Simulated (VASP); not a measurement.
**Al: single point with PBEsol+D4**

The system is Al.

```
Al
1.0
     0.00000    1.99172    1.99172
     1.99172    0.00000    1.99172
     1.99172    1.99172    0.00000
Al
1
Direct
  0.00000 0.00000 0.00000
```

```yaml
Program: VASP 6.6.1
Task: single point
Functional: PBEsol
Dispersion: D4
Potentials_or_basis: VASP PAW PBE potentials, release 64 (Al)
Cutoff: 500 eV
k_mesh: 18 × 18 × 18
Occupations: gaussian, width 0.1 eV
Spin: no spin polarisation
```

```json
{
 "Pressure": "0.1 GPa",
 "Band gap on the k mesh": "zero (an odd number of electrons rules out a gap without spin polarisation)",
 "Dispersion energy per atom": "-0.208 eV"
}
```

Levels at points of the mesh, in eV from the Fermi level:
```tsv
k point	band 1	band 2	band 3	band 4	band 5
(0.00, 0.00, 0.00)	-11.42	12.84	12.84	12.84	14.67
(0.50, 0.00, 0.00)	-4.76	-4.43	11.64	11.64	11.87
(0.50, 0.50, 0.00)	-3.02	-1.61	5.27	5.80	5.80
```

Run time: 15 s on 1 thread of Intel Xeon 8481C, on a shared host, peak memory 0.14 GiB.

Caveat: the PAW data sets were made with another functional, which shifts forces and pressure a little.
